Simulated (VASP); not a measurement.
# B (Im-3m) in VASP: settings compared

The runs below take B through relaxation of cell and atoms, single point, with PBE, PBEsol.

All numbers are computed with VASP 6.6.1; they aren't measurements. Logs are shortened: lines on timing, memory, paths and dates and some standing lists are left out, and cuts for length are marked.

**1. The cell of the first run**

The structure is cubic, space group Im-3m (No. 229). The conventional cell has a = 2.812 Å, b = 2.812 Å, c = 2.812 Å, α = 90.00°, β = 90.00°, γ = 90.00°. B (site symmetry m-3m) has 14 B at 2.44 to 2.81 Å within 3.2 Å.

This isn't the form of B at room conditions, which is rhombohedral.

**2. Relaxation of cell and atoms, PBE**

The input, INCAR:

```
SYSTEM = B
PREC = Accurate
ENCUT = 500
EDIFF = 1E-7
ISMEAR = -1
SIGMA = 0.08
LREAL = .False.
LASPH = .True.
NELM = 120
ALGO = Normal
ISIF = 3
LWAVE = .False.
LCHARG = .False.
GGA = PE
IBRION = 2
NSW = 100
EDIFFG = -0.1
GGA_COMPAT = .False.
NELMIN = 4
```

The input, KPOINTS:

```
Automatic mesh
0
Gamma
  18 18 18
  0 0 0
```

The input, POSCAR:

```
B
1.0
   -1.4062500000      1.4062500000      1.4062500000
    1.4062500000     -1.4062500000      1.4062500000
    1.4062500000      1.4062500000     -1.4062500000
B
1
Direct
    0.0000000000      0.0000000000      0.0000000000
```

Potentials or basis: VASP PAW PBE potentials, release 64 (B).

Started as:

```bash
> cat potpaw_PBE.64/B/POTCAR > POTCAR
> mpirun -np 1 vasp_std > vasp.out
```

OUTCAR:

```text
SYSTEM = B
   PREC = Accurate
   ENCUT = 500
   EDIFF = 1E-7
   ISMEAR = -1
   LREAL = .False.
   LASPH = .True.
   NELM = 120
   ISIF = 3
   GGA = PE
   IBRION = 2
   NSW = 100
   EDIFFG = -0.1
   NELMIN = 4

 ion  position               nearest neighbor table
   1  0.000  0.000  0.000-

  LATTYP: Found a body centered cubic cell.
 ALAT       =     2.8125000000

  Lattice vectors:

 A1 = (  -1.4062500000,   1.4062500000,   1.4062500000)
 A2 = (   1.4062500000,  -1.4062500000,   1.4062500000)
 A3 = (   1.4062500000,   1.4062500000,  -1.4062500000)

Analysis of symmetry for initial positions (statically):
=====================================================================
 Subroutine PRICEL returns:
 Original cell was already a primitive cell.

 Routine SETGRP: Setting up the symmetry group for a
 body centered cubic supercell.

 Subroutine GETGRP returns: Found 48 space group operations
 (whereof 48 operations were pure point group operations)
 out of a pool of 48 trial point group operations.

The static configuration has the point symmetry O_h .

Analysis of symmetry for dynamics (positions and initial velocities):
=====================================================================
 Subroutine PRICEL returns:
 Original cell was already a primitive cell.

 Routine SETGRP: Setting up the symmetry group for a
 body centered cubic supercell.

 Subroutine GETGRP returns: Found 48 space group operations
 (whereof 48 operations were pure point group operations)
 out of a pool of 48 trial point group operations.

The dynamic configuration has the point symmetry O_h .

 Subroutine INISYM returns: Found 48 space group operations
 (whereof 48 operations are pure point group operations),
 and found     1 'primitive' translations

----------------------------------------------------------------------------------------

                                     Primitive cell

  volume of cell :      11.1237

  direct lattice vectors                    reciprocal lattice vectors
    -1.406250000  1.406250000  1.406250000     0.000000000  0.355555556  0.355555556
     1.406250000 -1.406250000  1.406250000     0.355555556  0.000000000  0.355555556
     1.406250000  1.406250000 -1.406250000     0.355555556  0.355555556  0.000000000

  length of vectors
     2.435696448  2.435696448  2.435696448     0.502831489  0.502831489  0.502831489

  position of ions in fractional coordinates (direct lattice)
     0.000000000  0.000000000  0.000000000

  ion indices of the primitive-cell ions
   primitive index   ion index
                 1           1

----------------------------------------------------------------------------------------

 KPOINTS: Automatic mesh

Automatic generation of k-mesh.
 Grid dimensions read from file:
 generate k-points for:   18   18   18

 Generating k-lattice:

  Cartesian coordinates                     Fractional coordinates (reciprocal lattice)
     0.000000000  0.019753086  0.019753086     0.055555556  0.000000000  0.000000000
     0.019753086  0.000000000  0.019753086     0.000000000  0.055555556  0.000000000
     0.019753086  0.019753086  0.000000000     0.000000000  0.000000000  0.055555556

  Length of vectors
     0.027935083  0.027935083  0.027935083

  Shift w.r.t. Gamma in fractional coordinates (k-lattice)
     0.000000000  0.000000000  0.000000000

 Subroutine IBZKPT returns following result:
 ===========================================

 Found    195 irreducible k-points:

 Following reciprocal coordinates:
            Coordinates               Weight
  0.000000  0.000000  0.000000      1.000000
  0.055556  0.000000  0.000000     12.000000
  0.111111  0.000000  0.000000     12.000000
  0.166667  0.000000  0.000000     12.000000
  0.222222  0.000000  0.000000     12.000000
  0.277778  0.000000  0.000000     12.000000
[... 16 lines left out ...]
  0.333333  0.111111  0.000000     48.000000
  0.388889  0.111111  0.000000     48.000000
 [... further k-points ...]
   k-points           NKPTS =    195   k-points in BZ     NKDIM =    195   number of bands    NBANDS=      5
   number of dos      NEDOS =    301   number of ions     NIONS =      1
   total plane-waves  NPLWV =   5832
   dimension x,y,z NGX =    18 NGY =   18 NGZ =   18
   dimension x,y,z NGXF=    36 NGYF=   36 NGZF=   36
   ions per type =               1
   NGX,Y,Z   is equivalent  to a cutoff of  12.29, 12.29, 12.29 a.u.
   NGXF,Y,Z  is equivalent  to a cutoff of  24.57, 24.57, 24.57 a.u.
 SYSTEM =  B
   PREC   = accura    normal or accurate (medium, high low for compatibility)
   ISTART =      0    job   : 0-new  1-cont  2-samecut
   ICHARG =      2    charge: 1-file 2-atom 10-const
   ISPIN  =      1    spin polarized calculation?
   LNONCOLLINEAR =      F non collinear calculations
   LSORBIT =      F    spin-orbit coupling
   LASPH  =      T    aspherical Exc in radial PAW
   ENCUT  =  500.0 eV  36.75 Ry    6.06 a.u.   4.44  4.44  4.44*2*pi/ulx,y,z
   NELM   =    120;   NELMIN=  4; NELMDL= -5     # of ELM steps
   EDIFF  = 0.1E-06   stopping-criterion for ELM
   LREAL  =      F    real-space projection
   EDIFFG = -.1E+00   stopping-criterion for IOM
   NSW    =    100    number of steps for IOM
   IBRION =      2    ionic relax: 0-MD 1-quasi-New 2-CG
   NFREE  =      1    steps in history (QN), initial steepest desc. (CG)
   ISIF   =      3    stress and relaxation
   ISYM   =      2    0-nonsym 1-usesym 2-fastsym
   POTIM  = 0.5000    time-step for ionic-motion
   TEBEG  =    0.0;   TEEND  =   0.0 temperature during run
   PSTRESS=    0.0 pullay stress
   NELECT =       3.0000    total number of electrons
   NUPDOWN=      -1.0000    fix difference up-down
   EMIN   =  10.00;   EMAX   =-10.00  energy-range for DOS
   EFERMI =   0.00;   METHOD = LEGACY
   ISMEAR =    -1;   SIGMA  =   0.08  broadening in eV -4-tet -1-fermi 0-gaus
   EFERMI_NEDOS =   21; number of points for ismear=-14 and -15
   IALGO  =     38    algorithm
   IMIX   =      4    mixing-type and parameters
     AMIX     =   0.40;   BMIX     =  1.00
     AMIX_MAG =   1.60;   BMIX_MAG =  1.00
  volume/ion in A,a.u.               =      11.12        75.07
  Fermi-wavevector in a.u.,A,eV,Ry     =   1.057709  1.998779 15.221485  1.118748
  Thomas-Fermi vector in A             =   2.192991
   LORBIT       =      0    0 simple, 1 ext, 2 COOP (PROOUT), +10 PAW based schemes
   GGA     = PE    functional components
   LHFCALC =     F    Hartree Fock is set to
   AEXX    =    0.0000 exact exchange contribution
   IVDW    =     0    specifies the selected vdW correction
   LEPSILON=     F    determine dielectric tensor
   LRPA    =     F    only Hartree local field effects (RPA)
 conjugate gradient relaxation of ions
 non-spin polarized calculation
  energy-cutoff  :      500.00
  volume of cell :       11.12
 maximum number of plane-waves:       321
 NGX is ok and might be reduce to    18
   NGX =  9   NGY =  9   NGZ =  9

--------------------------------------- Ionic step        1  -------------------------------------------

 number of electron       3.0000000 magnetization

 Free energy of the ion-electron system (eV)
  ---------------------------------------------------
  ext. energy  EPLUGINS =         0.00000000
  ---------------------------------------------------
  free energy    TOTEN  =        -4.04593657 eV

  energy without entropy =       -4.03844990  energy(sigma->0) =       -4.04219324

 E-fermi :   3.6094     XC(G=0): -10.5128

 val. band max:        3.5865912634   @ k =  -0.4444   0.5000   0.3333
 cond. band min:       3.6480250691   @ k =  -0.3889   0.4444   0.2222
 fundamental gap:      0.0614338057
 Fermi energy:         3.6094292942

 k-point     1 :       0.0000    0.0000    0.0000
  band No.  band energies     occupation
      1      -8.6535      2.00000
      2      12.9236      0.00000
      3      12.9236      0.00000
      4      12.9236      0.00000
      5      28.4389      0.00000

 k-point     2 :       0.0556    0.0000    0.0000
  band No.  band energies     occupation
      1      -8.5538      2.00000
      2      12.6500      0.00000
      3      12.7608      0.00000
      4      12.8888      0.00000
      5      27.6655      0.00000

 k-point     3 :       0.1111    0.0000    0.0000
  band No.  band energies     occupation
      1      -8.2550      2.00000
      2      11.8389      0.00000
      3      12.3224      0.00000
      4      12.7868      0.00000
      5      25.7763      0.00000
[... 487 lines left out ...]
 VOLUME and BASIS-vectors are now :
 -----------------------------------------------------------------------------
  energy-cutoff  :      500.00
  volume of cell :        6.07
      direct lattice vectors                 reciprocal lattice vectors
    -1.149002217  1.149002217  1.149002217     0.000000000  0.435160170  0.435160170
     1.149002217 -1.149002217  1.149002217     0.435160170  0.000000000  0.435160170
     1.149002217  1.149002217 -1.149002217     0.435160170  0.435160170  0.000000000

 POSITION                                       TOTAL-FORCE (eV/Angst)
 -----------------------------------------------------------------------------------
     -1.14900      1.14900      1.14900         0.000000      0.000000     -0.000000
 -----------------------------------------------------------------------------------
    total drift:                                0.000000      0.000000     -0.000000

  FREE ENERGIE OF THE ION-ELECTRON SYSTEM (eV)
  ---------------------------------------------------
  free  energy   TOTEN  =        -4.9962070379 eV

  energy  without entropy=       -4.9915338812  energy(sigma->0) =       -4.99387046

--------------------------------------- Ionic step        5  -------------------------------------------

 number of electron       3.0000000 magnetization

 Free energy of the ion-electron system (eV)
  ---------------------------------------------------
  ext. energy  EPLUGINS =         0.00000000
  ---------------------------------------------------
  free energy    TOTEN  =        -4.99684324 eV

  energy without entropy =       -4.99199952  energy(sigma->0) =       -4.99442138

 E-fermi :   9.9952     XC(G=0): -12.8526

 val. band max:        9.9812809018   @ k =  -0.4444   0.5000   0.3889
 cond. band min:      10.0439583509   @ k =  -0.3889   0.3889   0.1667
 fundamental gap:      0.0626774491
 Fermi energy:         9.9951724477

 k-point     1 :       0.0000    0.0000    0.0000
  band No.  band energies     occupation
      1      -8.6458      2.00000
      2      25.4987      0.00000
      3      25.4987      0.00000
      4      25.4987      0.00000
      5      43.7472      0.00000

 k-point     2 :       0.0556    0.0000    0.0000
  band No.  band energies     occupation
      1      -8.5061      2.00000
      2      25.0412      0.00000
      3      25.1542      0.00000
      4      25.4138      0.00000
      5      42.3868      0.00000

 k-point     3 :       0.1111    0.0000    0.0000
  band No.  band energies     occupation
      1      -8.0871      2.00000
      2      23.6516      0.00000
      3      24.2615      0.00000
      4      25.1660      0.00000
      5      39.6258      0.00000
[... 181 lines left out ...]
 VOLUME and BASIS-vectors are now :
 -----------------------------------------------------------------------------
  energy-cutoff  :      500.00
  volume of cell :        6.15
      direct lattice vectors                 reciprocal lattice vectors
    -1.154147174  1.154147174  1.154147174     0.000000000  0.433220313  0.433220313
     1.154147174 -1.154147174  1.154147174     0.433220313  0.000000000  0.433220313
     1.154147174  1.154147174 -1.154147174     0.433220313  0.433220313  0.000000000

 POSITION                                       TOTAL-FORCE (eV/Angst)
 -----------------------------------------------------------------------------------
      0.00000      0.00000     -0.00000         0.000000     -0.000000      0.000000
 -----------------------------------------------------------------------------------
    total drift:                               -0.000000      0.000000     -0.000000

  FREE ENERGIE OF THE ION-ELECTRON SYSTEM (eV)
  ---------------------------------------------------
  free  energy   TOTEN  =        -4.9968432408 eV

  energy  without entropy=       -4.9919995228  energy(sigma->0) =       -4.99442138

 reached required accuracy - stopping structural energy minimisation
```

Wall time 19 s (1 thread of Intel Xeon 8481C, shared host); peak memory 0.12 GiB.

What came out:

- Free energy: -4.9968 eV
- Relaxed volume: 6.15 Å³/atom
- Relaxed cell: a = 1.999 Å, b = 1.999 Å, c = 1.999 Å, α = 109.47°, β = 109.47°, γ = 109.47°
- Space group after relaxing (to 0.1 Å): Im-3m (No. 229)
- Energy gained by relaxing: 950.9 meV/atom
- Ionic steps: 5
- Pressure after relaxing: -0.3 GPa
- Band gap on the k mesh: zero (an odd number of electrons rules out a gap without spin polarisation)

The path:
```
step  energy change (eV)  largest force (eV/Å)  pressure (GPa)  volume (Å³)
   1              0.0000                0.0000          -36.00        11.12
   2             -0.7940                0.0000          -29.24         7.57
   3             -0.9468                0.0000           -6.58         6.33
   4             -0.9503                0.0000            2.86         6.07
   5             -0.9509                0.0000           -0.32         6.15
```

Final structure:
```yaml
crystal:
  lattice:
    - [-1.15415, 1.15415, 1.15415]
    - [1.15415, -1.15415, 1.15415]
    - [1.15415, 1.15415, -1.15415]
  atoms:
    - { symbol: B, position: [0.00000, 0.00000, 0.00000] }
```

Levels at points of the mesh, in eV from the Fermi level:
```tsv
k point	band 1	band 2	band 3	band 4
(0.00, 0.00, 0.00)	-18.64	15.50	15.50	15.50
(0.50, 0.00, 0.00)	-9.15	-4.62	8.68	12.61
(0.50, 0.50, 0.50)	0.39	0.39	0.39	10.21
```

Caveat: the volume moved by over 15 % at a fixed basis, so the end points are rough; an odd number of electrons without spin polarisation forces a metal; a magnetic or distorted state may lie lower.

[end of part 1 of 2]

The gap in the log of VASP goes by the Fermi energy; the results here count the filled bands.